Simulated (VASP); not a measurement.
# YIn (Pm-3m) in VASP: relaxation of cell and atoms with LDA

Aim: the relaxation of cell and atoms of YIn with LDA.

Everything below comes from runs of VASP 6.6.1. Logs are shortened: lines on timing, memory, paths and dates and some standing lists are left out, and cuts for length are marked.

**1. The cell of the first run**

It takes space group Pm-3m (No. 221, cubic). Conventional cell: a = 3.810 Å, b = 3.810 Å, c = 3.810 Å, α = 90.00°, β = 90.00°, γ = 90.00°. Within 4.3 Å of Y (site symmetry m-3m) lie 8 In at 3.30 Å and 6 Y at 3.81 Å. Within 4.3 Å of In (site symmetry m-3m) lie 8 Y at 3.30 Å and 6 In at 3.81 Å.

**2. Relaxation of cell and atoms, LDA**

Contents of INCAR:

```
SYSTEM = YIn
PREC     = Accurate       ! precision mode
ENCUT    = 500            ! plane-wave cutoff, eV
EDIFF    = 1E-7           ! SCF threshold, eV
ISMEAR   = 1              ! smearing method
SIGMA    = 0.3            ! smearing width, eV
LREAL    = .FALSE.        ! projectors in reciprocal space
LASPH    = .TRUE.         ! aspherical terms in the spheres
NELM     = 120            ! most SCF steps
ALGO     = Normal         ! electronic algorithm
ISIF     = 3              ! what is computed and relaxed
LWAVE    = .FALSE.        ! write WAVECAR
LCHARG   = .FALSE.        ! write CHGCAR
GGA      = CA             ! functional
IBRION   = 2              ! ionic algorithm
NSW      = 60             ! ionic steps
EDIFFG   = -0.01          ! ionic threshold
GGA_COMPAT= .FALSE.      
NELMIN   = 4
```

Contents of KPOINTS:

```
regular mesh
0
G
  6 6 6
  0 0 0
```

Contents of POSCAR:

```
YIn
1.0
    3.8100000000      0.0000000000      0.0000000000
    0.0000000000      3.8100000000      0.0000000000
    0.0000000000      0.0000000000      3.8100000000
Y In
1 1
Direct
    0.5000000000      0.5000000000      0.5000000000
    0.0000000000      0.0000000000      0.0000000000
```

Potentials or basis: VASP PAW LDA potentials, release 64 (Y_sv, In_d).

Started as:

```bash
$ cat potpaw_LDA.64/Y_sv/POTCAR potpaw_LDA.64/In_d/POTCAR > POTCAR
$ mpirun -np 1 vasp_std > vasp.out
```

OUTCAR:

```text
SYSTEM = YIn
   PREC = Accurate
   ENCUT = 500
   EDIFF = 1E-7
   ISMEAR = 1
   LREAL = .FALSE.
   LASPH = .TRUE.
   NELM = 120
   ISIF = 3
   GGA = CA
   IBRION = 2
   NSW = 60
   EDIFFG = -0.01
   NELMIN = 4

 ion  position               nearest neighbor table
   1  0.500  0.500  0.500-   2 3.30   2 3.30   2 3.30   2 3.30   2 3.30   2 3.30   2 3.30   2 3.30

   2  0.000  0.000  0.000-   1 3.30   1 3.30   1 3.30   1 3.30   1 3.30   1 3.30   1 3.30   1 3.30

  LATTYP: Found a simple cubic cell.
 ALAT       =     3.8100000000

  Lattice vectors:

 A1 = (   3.8100000000,   0.0000000000,   0.0000000000)
 A2 = (   0.0000000000,   3.8100000000,   0.0000000000)
 A3 = (   0.0000000000,   0.0000000000,   3.8100000000)

Analysis of symmetry for initial positions (statically):
=====================================================================
 Subroutine PRICEL returns:
 Original cell was already a primitive cell.

 Routine SETGRP: Setting up the symmetry group for a
 simple cubic supercell.

 Subroutine GETGRP returns: Found 48 space group operations
 (whereof 48 operations were pure point group operations)
 out of a pool of 48 trial point group operations.

The static configuration has the point symmetry O_h .

Analysis of symmetry for dynamics (positions and initial velocities):
=====================================================================
 Subroutine PRICEL returns:
 Original cell was already a primitive cell.

 Routine SETGRP: Setting up the symmetry group for a
 simple cubic supercell.

 Subroutine GETGRP returns: Found 48 space group operations
 (whereof 48 operations were pure point group operations)
 out of a pool of 48 trial point group operations.

The dynamic configuration has the point symmetry O_h .

 Subroutine INISYM returns: Found 48 space group operations
 (whereof 48 operations are pure point group operations),
 and found     1 'primitive' translations

----------------------------------------------------------------------------------------

                                     Primitive cell

  volume of cell :      55.3063

  direct lattice vectors                    reciprocal lattice vectors
     3.810000000  0.000000000  0.000000000     0.262467192  0.000000000  0.000000000
     0.000000000  3.810000000  0.000000000     0.000000000  0.262467192  0.000000000
     0.000000000  0.000000000  3.810000000     0.000000000  0.000000000  0.262467192

  length of vectors
[... 67 lines left out ...]
 SYSTEM =  YIn
   PREC   = accura    normal or accurate (medium, high low for compatibility)
   ISTART =      0    job   : 0-new  1-cont  2-samecut
   ICHARG =      2    charge: 1-file 2-atom 10-const
   ISPIN  =      1    spin polarized calculation?
   LNONCOLLINEAR =      F non collinear calculations
   LSORBIT =      F    spin-orbit coupling
   LASPH  =      T    aspherical Exc in radial PAW
   ENCUT  =  500.0 eV  36.75 Ry    6.06 a.u.   6.95  6.95  6.95*2*pi/ulx,y,z
   NELM   =    120;   NELMIN=  4; NELMDL= -5     # of ELM steps
   EDIFF  = 0.1E-06   stopping-criterion for ELM
   LREAL  =      F    real-space projection
   EDIFFG = -.1E-01   stopping-criterion for IOM
   NSW    =     60    number of steps for IOM
   IBRION =      2    ionic relax: 0-MD 1-quasi-New 2-CG
   NFREE  =      1    steps in history (QN), initial steepest desc. (CG)
   ISIF   =      3    stress and relaxation
   ISYM   =      2    0-nonsym 1-usesym 2-fastsym
   POTIM  = 0.5000    time-step for ionic-motion
   TEBEG  =    0.0;   TEEND  =   0.0 temperature during run
   PSTRESS=    0.0 pullay stress
   NELECT =      24.0000    total number of electrons
   NUPDOWN=      -1.0000    fix difference up-down
   EMIN   =  10.00;   EMAX   =-10.00  energy-range for DOS
   EFERMI =   0.00;   METHOD = LEGACY
   ISMEAR =     1;   SIGMA  =   0.30  broadening in eV -4-tet -1-fermi 0-gaus
   EFERMI_NEDOS =   21; number of points for ismear=-14 and -15
   IALGO  =     38    algorithm
   IMIX   =      4    mixing-type and parameters
     AMIX     =   0.40;   BMIX     =  1.00
     AMIX_MAG =   1.60;   BMIX_MAG =  1.00
  volume/ion in A,a.u.               =      27.65       186.61
  Fermi-wavevector in a.u.,A,eV,Ry     =   1.239425  2.342174 20.900922  1.536174
  Thomas-Fermi vector in A             =   2.373909
   LORBIT       =      0    0 simple, 1 ext, 2 COOP (PROOUT), +10 PAW based schemes
   GGA     = CA    functional components
   LHFCALC =     F    Hartree Fock is set to
   AEXX    =    0.0000 exact exchange contribution
   IVDW    =     0    specifies the selected vdW correction
   LEPSILON=     F    determine dielectric tensor
   LRPA    =     F    only Hartree local field effects (RPA)
 conjugate gradient relaxation of ions
 non-spin polarized calculation
 Methfessel and Paxton  Order N= 1 SIGMA  =   0.30
  energy-cutoff  :      500.00
  volume of cell :       55.31
 maximum number of plane-waves:      1422
 NGX is ok and might be reduce to    28

--------------------------------------- Ionic step        1  -------------------------------------------

 number of electron      23.9999988 magnetization

 Free energy of the ion-electron system (eV)
  ---------------------------------------------------
  ext. energy  EPLUGINS =         0.00000000
  ---------------------------------------------------
  free energy    TOTEN  =       -11.19295826 eV

  energy without entropy =      -11.20199545  energy(sigma->0) =      -11.19597065

------------------------ aborting loop because EDIFF is reached ----------------------------------------

  FORCE on cell =-STRESS in cart. coord.  units (eV):
  Direction    XX          YY          ZZ          XY          YZ          ZX
  --------------------------------------------------------------------------------------
  -------------------------------------------------------------------------------------
  Total       -2.2188845     -2.2188845     -2.2188845     -0.0000000      0.0000000     -0.0000000
  in kB      -64.2791826    -64.2791826    -64.2791826     -0.0000000      0.0000000     -0.0000000
  external PRESSURE =     -64.2791826 kB  Pullay stress =       0.0000000 kB
[... 59 lines left out ...]
--------------------------------------- Ionic step        3  -------------------------------------------

 number of electron      24.0000005 magnetization

 Free energy of the ion-electron system (eV)
  ---------------------------------------------------
  ext. energy  EPLUGINS =         0.00000000
  ---------------------------------------------------
  free energy    TOTEN  =       -11.33263728 eV

  energy without entropy =      -11.34468810  energy(sigma->0) =      -11.33665422

 E-fermi :   6.4252     XC(G=0): -10.8596

 val. band max:        6.3414548820   @ k =   0.3333   0.0000   0.0000
 cond. band min:       6.4607596128   @ k =   0.5000   0.0000   0.0000
 fundamental gap:      0.1193047308
 Fermi energy:         6.4252306561

 k-point     1 :       0.0000    0.0000    0.0000
  band No.  band energies     occupation
      1     -36.0765      2.00000
      2     -16.1228      2.00000
      3     -16.1228      2.00000
      4     -16.1228      2.00000
      5      -8.0317      2.00000
      6      -8.0317      2.00000
[... 398 lines left out ...]
  FREE ENERGIE OF THE ION-ELECTRON SYSTEM (eV)
  ---------------------------------------------------
  free  energy   TOTEN  =       -11.3326372772 eV

  energy  without entropy=      -11.3446880992  energy(sigma->0) =      -11.33665422

 reached required accuracy - stopping structural energy minimisation
```

OSZICAR:

```text
N       E                     dE             d eps       ncg     rms          rms(c)
DAV:   1     0.149494825473E+03    0.14949E+03   -0.12088E+04   640   0.166E+03
DAV:   2    -0.121439161045E+01   -0.15071E+03   -0.14930E+03   664   0.367E+02
DAV:   3    -0.115175290300E+02   -0.10303E+02   -0.10180E+02  1192   0.847E+01
[... 31 lines left out ...]
DAV:   6    -0.113323330765E+02   -0.87820E-03   -0.86742E-04  1000   0.208E-01    0.190E-01
DAV:   7    -0.113326357311E+02   -0.30265E-03   -0.49575E-04   968   0.140E-01    0.205E-02
DAV:   8    -0.113326370737E+02   -0.13426E-05   -0.15803E-05   824   0.277E-02    0.127E-02
DAV:   9    -0.113326372986E+02   -0.22487E-06   -0.12089E-06   944   0.820E-03    0.412E-03
DAV:  10    -0.113326372772E+02    0.21445E-07   -0.74440E-08   456   0.192E-03
   3 F= -.11332637E+02 E0= -.11336654E+02  d E =-.139679E+00
```

CONTCAR:

```text
YIn
   1.00000000000000
     3.6616727547632850    0.0000000000000000   -0.0000000000000000
    -0.0000000000000000    3.6616727547632850   -0.0000000000000000
     0.0000000000000000    0.0000000000000000    3.6616727547632850
  Y               In
     1     1
Direct
     0.5000000000000000    0.5000000000000000    0.5000000000000000
     0.0000000000000000    0.0000000000000000    0.0000000000000000

  0.00000000E+00  0.00000000E+00  0.00000000E+00
  0.00000000E+00  0.00000000E+00  0.00000000E+00
```

Run time: 40 s. Hardware: 1 thread of Intel Xeon (Emerald Rapids), shared host; peak memory 0.17 GiB.

What came out:

| Quantity | Value |
| --- | --- |
| Free energy | -11.3326 eV |
| Relaxed volume | 24.55 Å³/atom |
| Relaxed cell | a = 3.662 Å, b = 3.662 Å, c = 3.662 Å, α = 90.00°, β = 90.00°, γ = 90.00° |
| Space group after relaxing (to 0.1 Å) | Pm-3m (No. 221) |
| Energy gained by relaxing | 69.8 meV/atom |
| Ionic steps | 3 |
| Pressure after relaxing | 0.0 GPa |
| Band gap on the k mesh | zero (bands 12 and 13 overlap by 2.54 eV) |

The path:
```tsv
step	energy change (eV)	largest force (eV/Å)	pressure (GPa)	volume (Å³)
1	0.0000	0.0000	-6.43	55.31
2	-0.1156	0.0000	3.65	46.89
3	-0.1397	0.0000	0.00	49.10
```

Final structure:
```yaml
crystal:
  lattice:
    - [3.66167, 0.00000, 0.00000]
    - [0.00000, 3.66167, 0.00000]
    - [0.00000, 0.00000, 3.66167]
  atoms:
    - { symbol: Y, position: [0.50000, 0.50000, 0.50000] }
    - { symbol: In, position: [0.00000, 0.00000, 0.00000] }
```

Caveat: spin-orbit coupling is left out, which moves the levels of the heavy elements.

The gap in the log of VASP goes by the Fermi energy; the results here count the filled bands.